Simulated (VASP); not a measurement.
# Ti (P-1) in VASP: single point with PBE

Aim: the single point of Ti with PBE.

All numbers are computed with VASP 6.6.1; they aren't measurements. Logs are shortened: lines on timing, memory, paths and dates and some standing lists are left out, and cuts for length are marked.

## Step 1: The cell of the first run

The typed cell holds 2 atoms: a = 3.064 Å, b = 3.047 Å, c = 4.841 Å, α = 90.09°, β = 89.82°, γ = 119.64°.

## Step 2: Single point, PBE (atoms moved at random and the cell strained at random)

File INCAR:

```
PREC = Accurate
ENCUT = 520
EDIFF = 1E-7
ISMEAR = 0
SIGMA = 0.1
LREAL = False
LASPH = True
NELM = 80
ALGO = Fast
ISIF = 2
LWAVE = False
LCHARG = False
GGA = PE
NBANDS = 19
```

File KPOINTS:

```
regular mesh
0
Gamma
  14 14 8
```

File POSCAR:

```
Ti
1.0
    3.0641332776      0.0147499893      0.0047199966
   -1.5192927734      2.6406984067     -0.0022833551
    0.0074976000      0.0001405800      4.8414814800
Ti
2
Direct
    0.3386751293      0.6763739867      0.2535894153
    0.6613248707      0.3236260133      0.7464105847
```

Potentials or basis: VASP PAW PBE potentials, release 64 (Ti_sv).

Run with:

```sh
$ cat potpaw_PBE.64/Ti_sv/POTCAR > POTCAR
$ mpirun -np 1 vasp_std > vasp.out
```

OUTCAR:

```text
PREC = Accurate
   ENCUT = 520
   EDIFF = 1E-7
   ISMEAR = 0
   LREAL = False
   LASPH = True
   NELM = 80
   ISIF = 2
   GGA = PE

 ion  position               nearest neighbor table
   1  0.339  0.676  0.254-
   2  0.661  0.324  0.746-

  LATTYP: Found a triclinic cell.
 ALAT       =     3.0641724141
 B/A-ratio  =     0.9942530028
 C/A-ratio  =     1.5800309621
 COS(alpha) =     0.0014965966
 COS(beta)  =     0.0030891154
 COS(gamma) =     0.4945131799

  Lattice vectors:

 A1 = (  -3.0641332776,  -0.0147499893,  -0.0047199966)
 A2 = (  -1.5192927734,   2.6406984067,  -0.0022833551)
 A3 = (  -0.0074976000,  -0.0001405800,  -4.8414814800)

Analysis of symmetry for initial positions (statically):
=====================================================================
 Subroutine PRICEL returns:
 Original cell was already a primitive cell.

 Routine SETGRP: Setting up the symmetry group for a
 triclinic supercell.

 Subroutine GETGRP returns: Found  2 space group operations
 (whereof  2 operations were pure point group operations)
 out of a pool of  2 trial point group operations.

The static configuration has the point symmetry S_2 .

Analysis of symmetry for dynamics (positions and initial velocities):
=====================================================================
 Subroutine PRICEL returns:
 Original cell was already a primitive cell.

 Routine SETGRP: Setting up the symmetry group for a
 triclinic supercell.

 Subroutine GETGRP returns: Found  2 space group operations
 (whereof  2 operations were pure point group operations)
 out of a pool of  2 trial point group operations.

The dynamic configuration has the point symmetry S_2 .

 Subroutine INISYM returns: Found  2 space group operations
 (whereof  2 operations are pure point group operations),
 and found     1 'primitive' translations

----------------------------------------------------------------------------------------

                                     Primitive cell

  volume of cell :      39.2830

  direct lattice vectors                    reciprocal lattice vectors
     3.064133278  0.014749989  0.004719997     0.325455987  0.187246588 -0.000509444
    -1.519292773  2.640698407 -0.002283355    -0.001817863  0.377641806 -0.000008150
     0.007497600  0.000140580  4.841481480    -0.000318147 -0.000004443  0.206548840

  length of vectors
     3.064172414  3.046562624  4.841487287     0.375477221  0.377646181  0.206549086

[... 79 lines left out ...]
   NELM   =     80;   NELMIN=  2; NELMDL= -5     # of ELM steps
   EDIFF  = 0.1E-06   stopping-criterion for ELM
   LREAL  =      F    real-space projection
   EDIFFG = 0.1E-05   stopping-criterion for IOM
   NSW    =      0    number of steps for IOM
   IBRION =     -1    ionic relax: 0-MD 1-quasi-New 2-CG
   NFREE  =      0    steps in history (QN), initial steepest desc. (CG)
   ISIF   =      2    stress and relaxation
   ISYM   =      2    0-nonsym 1-usesym 2-fastsym
   POTIM  = 0.5000    time-step for ionic-motion
   TEBEG  =    0.0;   TEEND  =   0.0 temperature during run
   PSTRESS=    0.0 pullay stress
   NELECT =      24.0000    total number of electrons
   NUPDOWN=      -1.0000    fix difference up-down
   EMIN   =  10.00;   EMAX   =-10.00  energy-range for DOS
   EFERMI =   0.00;   METHOD = LEGACY
   ISMEAR =     0;   SIGMA  =   0.10  broadening in eV -4-tet -1-fermi 0-gaus
   EFERMI_NEDOS =   21; number of points for ismear=-14 and -15
   IALGO  =     68    algorithm
   IMIX   =      4    mixing-type and parameters
     AMIX     =   0.40;   BMIX     =  1.00
     AMIX_MAG =   1.60;   BMIX_MAG =  1.00
  volume/ion in A,a.u.               =      19.64       132.55
  Fermi-wavevector in a.u.,A,eV,Ry     =   1.389132  2.625080 26.255010  1.929689
  Thomas-Fermi vector in A             =   2.513192
   LORBIT       =      0    0 simple, 1 ext, 2 COOP (PROOUT), +10 PAW based schemes
   GGA     = PE    functional components
   LHFCALC =     F    Hartree Fock is set to
   AEXX    =    0.0000 exact exchange contribution
   IVDW    =     0    specifies the selected vdW correction
   LEPSILON=     F    determine dielectric tensor
   LRPA    =     F    only Hartree local field effects (RPA)
 non-spin polarized calculation
 RMM-DIIS sequential band-by-band and
 Gauss-broadening in eV      SIGMA  =   0.10
  energy-cutoff  :      520.00
  volume of cell :       39.28
 maximum number of plane-waves:      1087
   NGX = 11   NGY = 11   NGZ = 19

 number of electron      24.0000003 magnetization

 Free energy of the ion-electron system (eV)
  ---------------------------------------------------
  ext. energy  EPLUGINS =         0.00000000
  ---------------------------------------------------
  free energy    TOTEN  =       -15.50207914 eV

  energy without entropy =      -15.49133153  energy(sigma->0) =      -15.49670533

 E-fermi :   7.1023     XC(G=0): -10.9297

 val. band max:        7.1017198544   @ k =   0.0714   0.1429   0.3750
 cond. band min:       7.1029923942   @ k =   0.2857   0.2857   0.2500
 fundamental gap:      0.0012725398
 Fermi energy:         7.1022766786

 k-point     1 :       0.0000    0.0000    0.0000
  band No.  band energies     occupation
      1     -49.9791      2.00000
      2     -49.8959      2.00000
      3     -26.4508      2.00000
      4     -26.0124      2.00000
      5     -26.0024      2.00000
      6     -25.9757      2.00000
[... 505 lines left out ...]
      6     -26.0131      2.00000
[... 11 lines left out ...]
     18       8.7723      0.00000
     19       9.9100      0.00000

 [... further k-points ...]

------------------------ aborting loop because EDIFF is reached ----------------------------------------

  FORCE on cell =-STRESS in cart. coord.  units (eV):
  Direction    XX          YY          ZZ          XY          YZ          ZX
  --------------------------------------------------------------------------------------
  -------------------------------------------------------------------------------------
  Total       -2.8356322     -2.5396383     -2.7043319     -0.1259520      0.0133909     -0.0250722
  in kB     -115.6526666   -103.5804086   -110.2975193     -5.1370145      0.5461548     -1.0225817
  external PRESSURE =    -109.8435315 kB  Pullay stress =       0.0000000 kB

 VOLUME and BASIS-vectors are now :
 -----------------------------------------------------------------------------
  energy-cutoff  :      520.00
  volume of cell :       39.28
      direct lattice vectors                 reciprocal lattice vectors
     3.064133278  0.014749989  0.004719997     0.325455987  0.187246588 -0.000509444
    -1.519292773  2.640698407 -0.002283355    -0.001817863  0.377641806 -0.000008150
     0.007497600  0.000140580  4.841481480    -0.000318147 -0.000004443  0.206548840

 POSITION                                       TOTAL-FORCE (eV/Angst)
 -----------------------------------------------------------------------------------
      0.01204      1.79113      1.22780        -0.024293     -0.083137     -0.028007
      1.54030      0.86446      3.61612         0.024293      0.083137      0.028007
 -----------------------------------------------------------------------------------
    total drift:                                0.000000      0.000000      0.000000

  FREE ENERGIE OF THE ION-ELECTRON SYSTEM (eV)
  ---------------------------------------------------
  free  energy   TOTEN  =       -15.5020791392 eV

  energy  without entropy=      -15.4913315290  energy(sigma->0) =      -15.49670533
```

Wall time 43 min (1 thread of Intel Xeon 8259CL, shared host); peak memory 0.55 GiB.

Results:

- Free energy: -15.5021 eV
- Pressure: -11.0 GPa
- Largest force: 0.091 eV/Å
- Band gap on the k mesh: zero (bands 12 and 13 overlap by 0.96 eV)

Forces on the atoms (eV/Å):
```
Ti  -0.024 -0.083 -0.028
Ti   0.024  0.083  0.028
```

Caveat: the cell differs from its parent crystal (atoms moved at random and the cell strained at random); the cell stands under tension.
